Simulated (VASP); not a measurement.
Input of a VASP 6.6.1 run:

The input INCAR:

```
ALGO     = Normal         # electronic algorithm
EDIFF    = 1E-6           # SCF threshold, eV
ENCUT    = 1330           # plane-wave cutoff, eV
GGA_COMPAT= False        
ISIF     = 2              # what is computed and relaxed
ISMEAR   = 0              # smearing method
LASPH    = True           # aspherical terms in the spheres
LCHARG   = False          # write CHGCAR
LREAL    = False          # projectors in reciprocal space
LWAVE    = False          # write WAVECAR
NBANDS   = 26             # bands
NELM     = 120            # most SCF steps
PREC     = Accurate       # precision mode
SIGMA    = 0.05           # smearing width, eV
```

KPOINTS

```
k-points
0
Gamma
  8 6 4
```

POSCAR

```
AlN
1.0
   -1.6378403119      2.8368226349      0.0000000000
    0.0000000000      0.0000000000      4.1006264518
    4.9135209358      2.8368226349      0.0000000000
Al N
4 4
Direct
    0.4709294920      0.7500000000      0.2831589250
    1.0000000000      0.7500000000      0.6666666667
    0.0000000000      0.2500000000      0.3333333333
    0.5000000000      0.2500000000      0.8333333333
    0.5000000000      0.2500000000      0.1666666667
    1.0000000000      0.2500000000      0.6666666667
    0.0000000000      0.7500000000      0.3333333333
    0.5000000000      0.7500000000      0.8333333333
```

Potentials or basis: VASP PAW LDA potentials, release 64 (Al, N_h).

The run is started by

```sh
$ cat potpaw_LDA.64/Al/POTCAR potpaw_LDA.64/N_h/POTCAR > POTCAR
$ mpirun -np 1 vasp_std > vasp.out
```

(1) Estimate the band gap on the k mesh.

(2) Estimate the pressure.

(3) Predict the largest force.

Results:

(1) 2.25 eV (least direct gap 2.30 eV).

(2) 12.2 GPa.

(3) 9.412 eV/Å.

Caveat: the cell differs from its parent crystal (atom 1 (Al) moved by +0.620 Å along [1 0 0] and +0.248 Å along [1 2 0]); the stress differs along the axes, from 1 to 24 GPa; forces of over 1 eV/Å act on the atoms, so gaps and moduli don't describe the material at rest.

Time and hardware: the LDA single point behind this (8 atoms in its input) took 7.9 min on one MPI rank of Intel Xeon Platinum 8488C (Sapphire Rapids). The host was shared with other jobs.
